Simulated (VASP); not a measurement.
# K (P6_3/mmc) in VASP: a series of runs

Runs on K. Level: PBEsol. Tasks: single point.

Everything below comes from runs of VASP 6.6.1. Logs are shortened: lines on timing, memory, paths and dates and some standing lists are left out, and cuts for length are marked.

## (1) The cell of the first run

The structure is hexagonal, space group P6_3/mmc (No. 194). The conventional cell has a = 4.786 Å, b = 4.786 Å, c = 7.830 Å, α = 90.00°, β = 90.00°, γ = 120.00°.

This isn't the form of K at room conditions, which is bcc.

## (2) Single point, PBEsol (strain +0.0050 x Voigt [1, 1, 0, 0, 0, 0])

INCAR reads:

```
SYSTEM = K
ALGO = Fast
EDIFF = 1E-6
ENCUT = 520
GGA = PS
ISIF = 2
ISMEAR = 0
LASPH = .True.
LCHARG = .True.
LELF = .True.
LREAL = .False.
LVHAR = .True.
LWAVE = .False.
NBANDS = 16
NELM = 80
PREC = Accurate
SIGMA = 0.15
```

KPOINTS reads:

```
k-points
0
Gamma
  12 12 6
  0 0 0
```

POSCAR reads:

```
K
1.0
    4.7862080005      0.0000000000      0.0000000000
   -2.3931040002      4.1449777162      0.0000000000
    0.0000000000      0.0000000000      7.8299713200
K
2
Direct
    0.3333333333      0.6666666667      0.2500000000
    0.6666666667      0.3333333333      0.7500000000
```

Potentials or basis: VASP PAW PBE potentials, release 64 (K_sv).

Launch:

```sh
cat potpaw_PBE.64/K_sv/POTCAR > POTCAR
mpirun -np 1 vasp_std > vasp.out
```

OUTCAR:

```text
SYSTEM = K
   EDIFF = 1E-6
   ENCUT = 520
   GGA = PS
   ISIF = 2
   ISMEAR = 0
   LASPH = .True.
   LREAL = .False.
   NELM = 80
   PREC = Accurate

 ion  position               nearest neighbor table
   1  0.333  0.667  0.250-
   2  0.667  0.333  0.750-

  LATTYP: Found a hexagonal cell.
 ALAT       =     4.7862080005
 C/A-ratio  =     1.6359446391

  Lattice vectors:

 A1 = (   4.7862080005,   0.0000000000,   0.0000000000)
 A2 = (  -2.3931040002,   4.1449777162,   0.0000000000)
 A3 = (   0.0000000000,   0.0000000000,   7.8299713200)

Analysis of symmetry for initial positions (statically):
=====================================================================
 Subroutine PRICEL returns:
 Original cell was already a primitive cell.

 Routine SETGRP: Setting up the symmetry group for a
 hexagonal supercell.

 Subroutine GETGRP returns: Found 24 space group operations
 (whereof 12 operations were pure point group operations)
 out of a pool of 24 trial point group operations.

The static configuration has the point symmetry D_3d.
 The point group associated with its full space group is D_6h.

Analysis of symmetry for dynamics (positions and initial velocities):
=====================================================================
 Subroutine PRICEL returns:
 Original cell was already a primitive cell.

 Routine SETGRP: Setting up the symmetry group for a
 hexagonal supercell.

 Subroutine GETGRP returns: Found 24 space group operations
 (whereof 12 operations were pure point group operations)
 out of a pool of 24 trial point group operations.

The dynamic configuration has the point symmetry D_3d.
 The point group associated with its full space group is D_6h.

 Subroutine INISYM returns: Found 24 space group operations
 (whereof 12 operations are pure point group operations),
 and found     1 'primitive' translations

----------------------------------------------------------------------------------------

                                     Primitive cell

  volume of cell :     155.3367

  direct lattice vectors                    reciprocal lattice vectors
     4.786208001  0.000000000  0.000000000     0.208933669  0.120627910  0.000000000
    -2.393104000  4.144977716  0.000000000     0.000000000  0.241255821  0.000000000
     0.000000000  0.000000000  7.829971320     0.000000000  0.000000000  0.127714389

  length of vectors
     4.786208001  4.786208000  7.829971320     0.241255821  0.241255821  0.127714389

  position of ions in fractional coordinates (direct lattice)
     0.333333333  0.666666667  0.250000000
     0.666666667  0.333333333  0.750000000

  ion indices of the primitive-cell ions
   primitive index   ion index
                 1           1
                 2           2

----------------------------------------------------------------------------------------

 KPOINTS: k-points

Automatic generation of k-mesh.
 Grid dimensions read from file:
 generate k-points for:   12   12    6

 Generating k-lattice:

  Cartesian coordinates                     Fractional coordinates (reciprocal lattice)
     0.017411139  0.010052326  0.000000000     0.083333333  0.000000000  0.000000000
     0.000000000  0.020104652  0.000000000     0.000000000  0.083333333  0.000000000
     0.000000000  0.000000000  0.021285731     0.000000000  0.000000000  0.166666667

  Length of vectors
     0.020104652  0.020104652  0.021285731

  Shift w.r.t. Gamma in fractional coordinates (k-lattice)
     0.000000000  0.000000000  0.000000000

 Subroutine IBZKPT returns following result:
 ===========================================

 Found     76 irreducible k-points:

 Following reciprocal coordinates:
            Coordinates               Weight
  0.000000  0.000000  0.000000      1.000000
  0.083333 -0.000000  0.000000      6.000000
  0.166667 -0.000000  0.000000      6.000000
  0.250000  0.000000  0.000000      6.000000
  0.333333  0.000000  0.000000      6.000000
  0.416667 -0.000000  0.000000      6.000000
[... 16 lines left out ...]
  0.250000  0.000000  0.166667     12.000000
  0.333333  0.000000  0.166667     12.000000
 [... further k-points ...]
   k-points           NKPTS =     76   k-points in BZ     NKDIM =     76   number of bands    NBANDS=     16
   number of dos      NEDOS =    301   number of ions     NIONS =      2
   total plane-waves  NPLWV =  77760
   dimension x,y,z NGX =    36 NGY =   36 NGZ =   60
   dimension x,y,z NGXF=    72 NGYF=   72 NGZF=  120
   ions per type =               2
   NGX,Y,Z   is equivalent  to a cutoff of  12.50, 12.50, 12.74 a.u.
   NGXF,Y,Z  is equivalent  to a cutoff of  25.01, 25.01, 25.48 a.u.
 SYSTEM =  K
   PREC   = accura    normal or accurate (medium, high low for compatibility)
   ISTART =      0    job   : 0-new  1-cont  2-samecut
   ICHARG =      2    charge: 1-file 2-atom 10-const
   ISPIN  =      1    spin polarized calculation?
   LNONCOLLINEAR =      F non collinear calculations
   LSORBIT =      F    spin-orbit coupling
   LASPH  =      T    aspherical Exc in radial PAW
   ENCUT  =  520.0 eV  38.22 Ry    6.18 a.u.   8.90  8.90 14.56*2*pi/ulx,y,z
   NELM   =     80;   NELMIN=  2; NELMDL= -5     # of ELM steps
   EDIFF  = 0.1E-05   stopping-criterion for ELM
   LREAL  =      F    real-space projection
   EDIFFG = 0.1E-04   stopping-criterion for IOM
   NSW    =      0    number of steps for IOM
   IBRION =     -1    ionic relax: 0-MD 1-quasi-New 2-CG
   NFREE  =      0    steps in history (QN), initial steepest desc. (CG)
   ISIF   =      2    stress and relaxation
   ISYM   =      2    0-nonsym 1-usesym 2-fastsym
   POTIM  = 0.5000    time-step for ionic-motion
   TEBEG  =    0.0;   TEEND  =   0.0 temperature during run
   PSTRESS=    0.0 pullay stress
   NELECT =      18.0000    total number of electrons
   NUPDOWN=      -1.0000    fix difference up-down
   EMIN   =  10.00;   EMAX   =-10.00  energy-range for DOS
   EFERMI =   0.00;   METHOD = LEGACY
   ISMEAR =     0;   SIGMA  =   0.15  broadening in eV -4-tet -1-fermi 0-gaus
   EFERMI_NEDOS =   21; number of points for ismear=-14 and -15
   IALGO  =     68    algorithm
   IMIX   =      4    mixing-type and parameters
     AMIX     =   0.40;   BMIX     =  1.00
     AMIX_MAG =   1.60;   BMIX_MAG =  1.00
  volume/ion in A,a.u.               =      77.67       524.13
  Fermi-wavevector in a.u.,A,eV,Ry     =   0.798131  1.508249  8.667096  0.637014
  Thomas-Fermi vector in A             =   1.904983
   LORBIT       =      0    0 simple, 1 ext, 2 COOP (PROOUT), +10 PAW based schemes
   GGA     = PS    functional components
   LHFCALC =     F    Hartree Fock is set to
   AEXX    =    0.0000 exact exchange contribution
   IVDW    =     0    specifies the selected vdW correction
   LEPSILON=     F    determine dielectric tensor
   LRPA    =     F    only Hartree local field effects (RPA)
 non-spin polarized calculation
 RMM-DIIS sequential band-by-band and
 Gauss-broadening in eV      SIGMA  =   0.15
  energy-cutoff  :      520.00
  volume of cell :      155.34
 maximum number of plane-waves:      4221
 NGX is ok and might be reduce to    36

 number of electron      18.0000001 magnetization

 Free energy of the ion-electron system (eV)
  ---------------------------------------------------
  ext. energy  EPLUGINS =         0.00000000
  ---------------------------------------------------
  free energy    TOTEN  =        -2.26527627 eV

  energy without entropy =       -2.24818042  energy(sigma->0) =       -2.25672835

 E-fermi :  -0.2872     XC(G=0):  -5.5621

 val. band max:       -0.2954333905   @ k =   0.3333   0.1667   0.3333
 cond. band min:      -0.2134323555   @ k =   0.3333   0.0000   0.3333
 fundamental gap:      0.0820010350
 Fermi energy:        -0.2872019157

 k-point     1 :       0.0000    0.0000    0.0000
  band No.  band energies     occupation
      1     -32.3043      2.00000
      2     -32.3014      2.00000
      3     -15.8729      2.00000
      4     -15.8260      2.00000
      5     -15.8260      2.00000
      6     -15.8183      2.00000
[... 8 lines left out ...]
     15       4.1400      0.00000
     16       4.1425      0.00000

 k-point     2 :       0.0833   -0.0000    0.0000
  band No.  band energies     occupation
      1     -32.3041      2.00000
      2     -32.3013      2.00000
      3     -15.8717      2.00000
      4     -15.8288      2.00000
      5     -15.8269      2.00000
      6     -15.8212      2.00000
[... 8 lines left out ...]
     15       4.0210      0.00000
     16       4.2184      0.00000

 k-point     3 :       0.1667   -0.0000    0.0000
  band No.  band energies     occupation
      1     -32.3036      2.00000
      2     -32.3011      2.00000
      3     -15.8682      2.00000
      4     -15.8365      2.00000
      5     -15.8293      2.00000
      6     -15.8290      2.00000
[... 8 lines left out ...]
     15       3.9296      0.00000
     16       4.1982      0.00000

 k-point     4 :       0.2500    0.0000    0.0000
  band No.  band energies     occupation
      1     -32.3029      2.00000
      2     -32.3008      2.00000
      3     -15.8630      2.00000
      4     -15.8471      2.00000
      5     -15.8396      2.00000
      6     -15.8325      2.00000
[... 8 lines left out ...]
     15       4.0289      0.00000
     16       4.0317      0.00000

 k-point     5 :       0.3333    0.0000    0.0000
  band No.  band energies     occupation
      1     -32.3022      2.00000
      2     -32.3006      2.00000
      3     -15.8578      2.00000
      4     -15.8569      2.00000
      5     -15.8500      2.00000
      6     -15.8356      2.00000
[... 8 lines left out ...]
     15       3.8403      0.00000
     16       4.2118      0.00000

 k-point     6 :       0.4167   -0.0000    0.0000
  band No.  band energies     occupation
      1     -32.3016      2.00000
      2     -32.3004      2.00000
      3     -15.8656      2.00000
      4     -15.8575      2.00000
      5     -15.8513      2.00000
      6     -15.8379      2.00000
[... 8 lines left out ...]
     15       3.7199      0.00000
     16       4.3816      0.00000

 k-point     7 :       0.5000    0.0000    0.0000
  band No.  band energies     occupation
      1     -32.3014      2.00000
      2     -32.3004      2.00000
      3     -15.8685      2.00000
      4     -15.8602      2.00000
      5     -15.8487      2.00000
      6     -15.8387      2.00000
[... 8 lines left out ...]
     15       3.6788      0.00000
     16       4.4567      0.00000

 k-point     8 :       0.0833    0.0833    0.0000
  band No.  band energies     occupation
      1     -32.3038      2.00000
      2     -32.3012      2.00000
      3     -15.8693      2.00000
      4     -15.8335      2.00000
      5     -15.8298      2.00000
      6     -15.8254      2.00000
[... 8 lines left out ...]
     15       4.1082      0.00000
     16       4.1367      0.00000

 k-point     9 :       0.1667    0.0833    0.0000
  band No.  band energies     occupation
      1     -32.3032      2.00000
      2     -32.3009      2.00000
      3     -15.8650      2.00000
      4     -15.8420      2.00000
      5     -15.8372      2.00000
      6     -15.8301      2.00000
[... 8 lines left out ...]
     15       3.9834      0.00000
     16       4.0673      0.00000
[... 172 lines left out ...]
 k-point    19 :       0.3333    0.3333    0.0000
  band No.  band energies     occupation
      1     -32.3007      2.00000
      2     -32.3007      2.00000
      3     -15.8596      2.00000
      4     -15.8518      2.00000
      5     -15.8518      2.00000
      6     -15.8435      2.00000
[... 8 lines left out ...]
     15       2.6698      0.00000
     16       3.6469      0.00000

 k-point    20 :       0.0000    0.0000    0.1667
  band No.  band energies     occupation
      1     -32.3041      2.00000
      2     -32.3016      2.00000
      3     -15.8692      2.00000
      4     -15.8254      2.00000
      5     -15.8254      2.00000
      6     -15.8216      2.00000
[... 8 lines left out ...]
     15       4.0660      0.00000
     16       4.0665      0.00000

 k-point    21 :       0.0833   -0.0000    0.1667
  band No.  band energies     occupation
      1     -32.3039      2.00000
      2     -32.3015      2.00000
      3     -15.8682      2.00000
      4     -15.8282      2.00000
      5     -15.8263      2.00000
      6     -15.8238      2.00000
[... 8 lines left out ...]
     15       3.8547      0.00000
     16       4.1105      0.00000

 k-point    22 :       0.1667   -0.0000    0.1667
  band No.  band energies     occupation
      1     -32.3034      2.00000
      2     -32.3013      2.00000
      3     -15.8655      2.00000
      4     -15.8355      2.00000
      5     -15.8312      2.00000
      6     -15.8287      2.00000
[... 8 lines left out ...]
     15       3.8590      0.00000
     16       4.1475      0.00000

 k-point    23 :       0.2500    0.0000    0.1667
  band No.  band energies     occupation
      1     -32.3028      2.00000
      2     -32.3009      2.00000
      3     -15.8620      2.00000
      4     -15.8451      2.00000
      5     -15.8414      2.00000
      6     -15.8318      2.00000
[... 8 lines left out ...]
     15       3.9632      0.00000
     16       4.0640      0.00000

 k-point    24 :       0.3333    0.0000    0.1667
  band No.  band energies     occupation
      1     -32.3021      2.00000
      2     -32.3007      2.00000
      3     -15.8624      2.00000
      4     -15.8530      2.00000
      5     -15.8487      2.00000
      6     -15.8348      2.00000
[... 8 lines left out ...]
     15       3.8550      0.00000
     16       4.1791      0.00000

 [... further k-points ...]
[... 5 lines left out ...]
  --------------------------------------------------------------------------------------
  -------------------------------------------------------------------------------------
  Total       -0.2709076     -0.2709076     -0.2800364     -0.0000000     -0.0000000      0.0000000
  in kB       -2.7942024     -2.7942024     -2.8883584     -0.0000000     -0.0000000      0.0000000
  external PRESSURE =      -2.8255878 kB  Pullay stress =       0.0000000 kB

 VOLUME and BASIS-vectors are now :
 -----------------------------------------------------------------------------
  energy-cutoff  :      520.00
  volume of cell :      155.34
      direct lattice vectors                 reciprocal lattice vectors
     4.786208001  0.000000000  0.000000000     0.208933669  0.120627910  0.000000000
    -2.393104000  4.144977716  0.000000000     0.000000000  0.241255821  0.000000000
     0.000000000  0.000000000  7.829971320     0.000000000  0.000000000  0.127714389

 POSITION                                       TOTAL-FORCE (eV/Angst)
 -----------------------------------------------------------------------------------
     -0.00000      2.76332      1.95749         0.000000     -0.000000      0.000000
      2.39310      1.38166      5.87248        -0.000000      0.000000      0.000000
 -----------------------------------------------------------------------------------
    total drift:                               -0.000000      0.000000     -0.000000

  FREE ENERGIE OF THE ION-ELECTRON SYSTEM (eV)
  ---------------------------------------------------
  free  energy   TOTEN  =        -2.2652762741 eV

  energy  without entropy=       -2.2481804234  energy(sigma->0) =       -2.25672835
```

Wall time 3.7 min (1 thread of AMD EPYC 7R43 (Zen 3), shared host); peak memory 0.3 GiB.

Results:

```yaml
Free_energy: -2.2653 eV
Pressure: -0.3 GPa
Band_gap_on_the_k_mesh: zero (bands 9 and 10 overlap by 2.60 eV)
```

Levels at points of the mesh, in eV from the Fermi level:
| k point | band 5 | band 6 | band 7 | band 8 | band 9 | band 10 | band 11 | band 12 | band 13 | band 14 |
| --- | --- | --- | --- | --- | --- | --- | --- | --- | --- | --- |
| (0.00, 0.00, 0.00) | -15.54 | -15.53 | -15.53 | -15.53 | -2.07 | 0.32 | 0.53 | 4.04 | 4.04 | 4.11 |
| (0.50, 0.00, 0.00) | -15.56 | -15.55 | -15.54 | -15.54 | 0.13 | 0.26 | 1.66 | 1.97 | 2.25 | 2.66 |
| (0.00, 0.00, 0.50) | -15.53 | -15.53 | -15.53 | -15.53 | -1.39 | -1.39 | 2.71 | 2.71 | 4.09 | 4.09 |
| (0.50, 0.00, 0.50) | -15.55 | -15.55 | -15.55 | -15.55 | 0.63 | 0.63 | 0.83 | 0.83 | 3.07 | 3.07 |

Caveat: the cell differs from its parent crystal (strain +0.0050 x Voigt [1, 1, 0, 0, 0, 0]); the PAW data sets were made with another functional, which shifts forces and pressure a little.

(Part 1 of 2 ends here.)

The gap in the log of VASP goes by the Fermi energy; the results here count the filled bands.